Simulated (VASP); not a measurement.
# Al3Au (I4/mmm) in VASP: further runs, part 3 of 3

VASP 6.6.1.

## Step 5: Single point, PBEsol, non-collinear spin, zero start, spin-orbit coupling

This run uses another cell than the first one, of 16.64 Å³/atom.

INCAR reads:

```
SYSTEM = Al3Au
PREC = Accurate
ENCUT = 520
EDIFF = 1E-6
ISMEAR = -1
SIGMA = 0.05
LREAL = .FALSE.
LASPH = .TRUE.
NELM = 150
ALGO = Normal
ISIF = 2
LWAVE = .FALSE.
LCHARG = .FALSE.
LNONCOLLINEAR = .TRUE.
MAGMOM = 0 0 0 0 0 0 0 0 0 0 0 0
LORBIT = 11
LSORBIT = .TRUE.
GGA_COMPAT = .FALSE.
LORBMOM = .TRUE.
LMAXMIX = 4
GGA = PS
NBANDS = 34
```

KPOINTS reads:

```
Automatic mesh
0
G
  9 9 9
  0 0 0
```

POSCAR reads:

```
Al3Au
1.0
   -2.0253330000      2.0253330000      4.0566000000
    2.0253330000     -2.0253330000      4.0566000000
    2.0253330000      2.0253330000     -4.0566000000
Au Al
1 3
Direct
    0.0000000000      0.0000000000      0.0000000000
    0.5000000000      0.5000000000      0.0000000000
    0.2500000000      0.7500000000      0.5000000000
    0.7500000000      0.2500000000      0.5000000000
```

Potentials or basis: VASP PAW PBE potentials, release 64 (Au, Al).

Launch:

```
cat potpaw_PBE.64/Au/POTCAR potpaw_PBE.64/Al/POTCAR > POTCAR
mpirun -np 1 vasp_ncl > vasp.out
```

OUTCAR:

```text
SYSTEM = Al3Au
   PREC = Accurate
   ENCUT = 520
   EDIFF = 1E-6
   ISMEAR = -1
   LREAL = .FALSE.
   LASPH = .TRUE.
   NELM = 150
   ISIF = 2
   LNONCOLLINEAR = .TRUE.
   LORBIT = 11
   LSORBIT = .TRUE.
   GGA = PS

 ion  position               nearest neighbor table
   1  0.000  0.000  0.000-   2 2.86   2 2.86   2 2.86   2 2.86   4 2.87   3 2.87   4 2.87   3 2.87
                             4 2.87   4 2.87   3 2.87   3 2.87
   2  0.500  0.500  0.000-   1 2.86   1 2.86   1 2.86   1 2.86   4 2.87   3 2.87   4 2.87   4 2.87
                             3 2.87   3 2.87   4 2.87   3 2.87
   3  0.250  0.750  0.500-   4 2.86   4 2.86   4 2.86   4 2.86   2 2.87   1 2.87   2 2.87   2 2.87
                             1 2.87   1 2.87   2 2.87   1 2.87
   4  0.750  0.250  0.500-   3 2.86   3 2.86   3 2.86   3 2.86   2 2.87   1 2.87   2 2.87   1 2.87
                             2 2.87   2 2.87   1 2.87   1 2.87

  LATTYP: Found a body centered tetragonal cell.
 ALAT       =     4.0506660000
 C/A-ratio  =     2.0029298886

  Lattice vectors:

 A1 = (  -2.0253330000,   2.0253330000,   4.0566000000)
 A2 = (   2.0253330000,  -2.0253330000,   4.0566000000)
 A3 = (   2.0253330000,   2.0253330000,  -4.0566000000)

Analysis of symmetry for initial positions (statically):
=====================================================================
 Subroutine PRICEL returns:
 Original cell was already a primitive cell.

 Routine SETGRP: Setting up the symmetry group for a
 body centered tetragonal supercell.

 Subroutine GETGRP returns: Found 16 space group operations
 (whereof 16 operations were pure point group operations)
 out of a pool of 16 trial point group operations.

The static configuration has the point symmetry D_4h.

Analysis of symmetry for dynamics (positions and initial velocities):
=====================================================================
 Subroutine PRICEL returns:
 Original cell was already a primitive cell.

 Routine SETGRP: Setting up the symmetry group for a
 body centered tetragonal supercell.

 Subroutine GETGRP returns: Found 16 space group operations
 (whereof 16 operations were pure point group operations)
 out of a pool of 16 trial point group operations.

[... 1072 lines left out ...]
  4        -0.000   0.000  -0.000
 ----------------------------------------
           -0.000  -0.000  -0.000

 orbital moment (z)

 # of ion     p       d       tot
 ----------------------------------------
  1        -0.000   0.000  -0.000
  2         0.000   0.000   0.000
  3         0.000   0.000   0.000
  4         0.000   0.000   0.000
 ----------------------------------------
           -0.000   0.000  -0.000

 Spin-Orbit-Coupling matrix elements

 Ion:    1  E_soc:     -0.6358676
 l=   1
     0.0000000    -0.0358537    -0.0378949
    -0.0358537     0.0000000    -0.0358537
    -0.0378949    -0.0358537     0.0000000
 l=   2
     0.0000000    -0.0146273     0.0000000    -0.0146273    -0.0541914
    -0.0146273     0.0000000    -0.0414092    -0.0147725    -0.0136472
     0.0000000    -0.0414092     0.0000000    -0.0414092     0.0000000
    -0.0146273    -0.0147725    -0.0414092     0.0000000    -0.0136472
    -0.0541914    -0.0136472     0.0000000    -0.0136472     0.0000000
 l=   3
     0.0000000     0.0000000     0.0000000     0.0000000     0.0000000     0.0000000     0.0000000
     0.0000000     0.0000000     0.0000000     0.0000000     0.0000000     0.0000000     0.0000000
     0.0000000     0.0000000     0.0000000     0.0000000     0.0000000     0.0000000     0.0000000
     0.0000000     0.0000000     0.0000000     0.0000000     0.0000000     0.0000000     0.0000000
[... 49 lines left out ...]
 l=   2
     0.0000000     0.0000000     0.0000000     0.0000000     0.0000000
     0.0000000     0.0000000     0.0000000     0.0000000     0.0000000
     0.0000000     0.0000000     0.0000000     0.0000000     0.0000000
     0.0000000     0.0000000     0.0000000     0.0000000     0.0000000
     0.0000000     0.0000000     0.0000000     0.0000000     0.0000000
 l=   3
     0.0000000     0.0000000     0.0000000     0.0000000     0.0000000     0.0000000     0.0000000
     0.0000000     0.0000000     0.0000000     0.0000000     0.0000000     0.0000000     0.0000000
     0.0000000     0.0000000     0.0000000     0.0000000     0.0000000     0.0000000     0.0000000
     0.0000000     0.0000000     0.0000000     0.0000000     0.0000000     0.0000000     0.0000000
     0.0000000     0.0000000     0.0000000     0.0000000     0.0000000     0.0000000     0.0000000
     0.0000000     0.0000000     0.0000000     0.0000000     0.0000000     0.0000000     0.0000000
     0.0000000     0.0000000     0.0000000     0.0000000     0.0000000     0.0000000     0.0000000

 total charge

# of ion       s       p       d       tot
------------------------------------------
    1        0.685   0.473   8.611   9.769
    2        0.419   0.334   0.000   0.753
    3        0.414   0.324   0.000   0.738
    4        0.414   0.324   0.000   0.738
--------------------------------------------------
tot          1.932   1.454   8.611  11.998

 magnetization (x)

# of ion       s       p       d       tot
------------------------------------------
    1        0.000  -0.000   0.000   0.000
    2        0.000   0.000   0.000   0.000
    3        0.000  -0.000   0.000  -0.000
    4        0.000  -0.000   0.000  -0.000
--------------------------------------------------
tot          0.000  -0.000   0.000  -0.000

 magnetization (y)

# of ion       s       p       d       tot
------------------------------------------
    1        0.000   0.000   0.000   0.000
    2        0.000   0.000   0.000   0.000
    3        0.000   0.000   0.000   0.000
    4        0.000   0.000   0.000   0.000
--------------------------------------------------
tot          0.000   0.000   0.000   0.000

 magnetization (z)

# of ion       s       p       d       tot
------------------------------------------
    1        0.000   0.000  -0.000  -0.000
    2        0.000   0.000   0.000   0.000
    3        0.000   0.000   0.000   0.000
    4        0.000   0.000   0.000   0.000
--------------------------------------------------
tot          0.000   0.000  -0.000  -0.000
```

OSZICAR:

```text
N       E                     dE             d eps       ncg     rms          rms(c)
DAV:   1     0.624708945591E+02    0.62471E+02   -0.82474E+03  5108   0.102E+03
DAV:   2    -0.156920564973E+02   -0.78163E+02   -0.72805E+02  5830   0.184E+02
DAV:   3    -0.185522015260E+02   -0.28601E+01   -0.28139E+01  6358   0.310E+01
DAV:   4    -0.185781857492E+02   -0.25984E-01   -0.25949E-01  5826   0.339E+00
DAV:   5    -0.185785069014E+02   -0.32115E-03   -0.32114E-03  6040   0.412E-01    0.106E+01
DAV:   6    -0.172584231180E+02    0.13201E+01   -0.80231E+00  5468   0.285E+01    0.931E+00
DAV:   7    -0.170921038648E+02    0.16632E+00   -0.66519E-01  5366   0.909E+00    0.418E+00
DAV:   8    -0.170619609969E+02    0.30143E-01   -0.80577E-02  5658   0.212E+00    0.193E+00
DAV:   9    -0.170546223452E+02    0.73387E-02   -0.51582E-03  5902   0.710E-01    0.377E-01
DAV:  10    -0.170529959942E+02    0.16264E-02   -0.39876E-03  5536   0.648E-01    0.112E-01
DAV:  11    -0.170529968790E+02   -0.88480E-06   -0.24643E-04  5726   0.141E-01    0.567E-02
DAV:  12    -0.170529958476E+02    0.10314E-05   -0.46256E-06  5870   0.203E-02    0.205E-02
DAV:  13    -0.170529956614E+02    0.18616E-06   -0.69176E-07  2996   0.622E-03
   1 F= -.17052996E+02 E0= -.17047168E+02  d E =-.116563E-01  mag=     0.0000    -0.0000    -0.0000
```

Run time: 12 min. Hardware: 1 thread of Intel Xeon (Emerald Rapids), shared host; peak memory 0.62 GiB.

Results:

* Free energy: -17.0530 eV
* Pressure: -3.0 GPa
* Net moment: 0.00 μB per cell
* Valence electrons inside the program's atomic spheres: Au 9.77; Al 0.75, 0.74 (each value once)

Moments on the atoms (μB; x, y, z):
```
Au  0.00 0.00 0.00
Al  0.00 0.00 0.00
Al  0.00 0.00 0.00
Al  0.00 0.00 0.00
```

Caveat: the cell stands under tension; the PAW data sets were made with another functional, which shifts forces and pressure a little.

## Step 6: The runs side by side

| task | spin | cell | cutoff (eV) | gap on the mesh (eV) | pressure (GPa) |
| --- | --- | --- | --- | --- | --- |
| single point | off | a = 4.915 Å, angles 131.7, 131.7, 70.7°, 4 atoms | 520 | none | -0.1 |
| relaxation of cell and atoms | off | relaxed from a = 4.966 Å, angles 131.9, 131.9, 70.4°, 4 atoms | 600 | none | 0.1 |
| relaxation of cell and atoms | off | relaxed to 2 GPa from a = 4.966 Å, angles 131.9, 131.9, 70.4°, 4 atoms | 600 | none | 2.0 |
| single point | non-collinear, zero start, SOC | a = 4.966 Å, angles 131.9, 131.9, 70.4°, 4 atoms | 520 | - | -3.0 |

Alike in all rows: level PBEsol; potentials or basis VASP PAW PBE potentials, release 64 (Au, Al); k mesh 9 × 9 × 9; smearing fermi-dirac 0.05 eV.

Caveats: the PAW data sets were made with another functional, which shifts forces and pressure a little; spin-orbit coupling is left out, which moves the levels of the heavy elements (at least some runs); the cell is relaxed towards a set pressure, so the run minimises the enthalpy, not the energy (at least some runs); the cell stands under tension (at least some runs).

Absolute energies hang on the potentials; compare differences alone.
